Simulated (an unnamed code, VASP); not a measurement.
# Two plane-wave programs on TiTe

File INCAR:

```
SYSTEM = TiTe
PREC     = Accurate       ! precision mode
ENCUT    = 500            ! plane-wave cutoff, eV
EDIFF    = 1E-6           ! SCF threshold, eV
ISMEAR   = 0              ! smearing method
SIGMA    = 0.05           ! smearing width, eV
LREAL    = .FALSE.        ! projectors in reciprocal space
LASPH    = .TRUE.         ! aspherical terms in the spheres
NELM     = 200            ! most SCF steps
ALGO     = Normal         ! electronic algorithm
ISIF     = 2              ! what is computed and relaxed
LWAVE    = .FALSE.        ! write WAVECAR
LCHARG   = .TRUE.         ! write CHGCAR
ISPIN    = 2              ! spin polarisation
MAGMOM   = 1.97 -0.01     ! initial moments
LORBIT   = 11             ! projections on sites
LMAXMIX  = 4              ! l up to which the mixer works
LDAU     = .TRUE.         ! DFT+U
LDAUTYPE = 1            
LDAUL    = 2 -1           ! shell
LDAUU    = 8 0            ! U, eV
LDAUJ    = 0.5 0        
LDAUPRINT= 1            
GGA      = PE             ! functional
LELF     = .TRUE.         ! ELF
LVHAR    = .TRUE.       
NBANDS   = 20             ! bands
GGA_COMPAT= .FALSE.
```

File KPOINTS:

```
Automatic mesh
0
G
  5 5 5
  0 0 0
```

The input POSCAR:

```
TiTe
1.0
    0.0000000000      3.0500668100      3.0500668100
    3.0500668100      0.0000000000      3.0500668100
    3.0500668100      3.0500668100      0.0000000000
Ti Te
1 1
Direct
    0.5000000000      0.5000000000      0.5000000000
    0.0000000000      0.0000000000      0.0000000000
```

Input for the unnamed code:

```yaml
crystal:
  lattice:
    - [0.0, 3.05006681, 3.05006681]
    - [3.05006681, 0.0, 3.05006681]
    - [3.05006681, 3.05006681, 0.0]
  atoms:
    - { symbol: Ti, position: [0.5, 0.5, 0.5], spin: 2.0 }
    - { symbol: Te, position: [0.0, 0.0, 0.0] }
basis:
  ecutwfc: 420
  ecutrho_ratio: 4
kpoints:
  mp_grid: { grid: [5, 5, 5] }
hamiltonian:
  xc: pbe
  hubbard:
    sites:
      - { site: 0, l: d, u: 8.0, j: 0.5, starting_ns: [{ spin: up, occupation_matrix: s0up }, { spin: down, occupation_matrix: s0down }] }
    occupation_matrices:
      s0up:
        matrix:
          - [0.97, 0.0, 0.0, 0.0, 0.0]
          - [0.0, 0.97, 0.0, 0.0, 0.0]
          - [0.0, 0.0, 0.02, 0.0, 0.0]
          - [0.0, 0.0, 0.0, 0.02, 0.0]
          - [0.0, 0.0, 0.0, 0.0, 0.02]
      s0down:
        matrix:
          - [0.02, 0.0, 0.0, 0.0, 0.0]
          - [0.0, 0.02, 0.0, 0.0, 0.0]
          - [0.0, 0.0, 0.02, 0.0, 0.0]
          - [0.0, 0.0, 0.0, 0.02, 0.0]
          - [0.0, 0.0, 0.0, 0.0, 0.02]
    ns_hold: until_converged
scf:
  occupations: { method: gaussian, width: 0.05 }
  lower_state_search: "off"
  max_iter: 150
output:
  forces: true
  stress: true
  eigenvalues: true
  populations: true
  hubbard: { sites: [{ site: 0, l: d }] }
magnetization:
  spin_polarized: true
```

Alike in both runs: task single point; functional PBE; k mesh 5 × 5 × 5; occupations gaussian, width 0.05 eV; collinear spin; Hubbard terms Ti d U = 8.0 eV, J = 0.5 eV.

```csv
,VASP,unnamed code
version,VASP 6.6.1,unnamed code
potentials or method,"VASP PAW PBE potentials, release 64 (Ti_sv, Te), cutoff 500 eV","scalar-relativistic, plane waves, PAW"
valence electrons in the cell,18,28
```

|  | VASP | unnamed code | unnamed code less VASP |
| --- | --- | --- | --- |
| pressure (GPa) | -1.3 | 6.6 | +7.98 |
| traceless stress, the component that is largest in VASP (GPa) | 0.00 | -1.54 | -1.538 |
| net moment per atom (μB) | 1.00 | 1.00 | 0.000 |
| size of the moment on the site where the two differ most (μB) | 0.10 | 0.01 | -0.095 |

Site moments also hang on the region over which each program counts them. The programs project onto different local orbitals, so the same U acts differently, and such runs can settle in different states. VASP's potentials hold 18 valence electrons a cell and the unnamed code's 28, so a difference there can come from the potentials and not from the codes. The unnamed code's warnings: specified occupation not kept, symmetry narrowed by occupation matrices.

Spin-orbit coupling is off throughout.

Run times:

- unnamed code: 2.7 s of wall time on 2 threads of an AMD EPYC 9R45 (Zen 5), started by `dft run input.yaml --threads 2 --pin off --max-ram 3072MiB --backend cpu --events-out ev --progress --plain --runs-dir out`.

Each run was timed once on a shared host, so it is rough. A time includes anything else that the run computed. The unnamed code was a development build. These times show the scale of the cost.
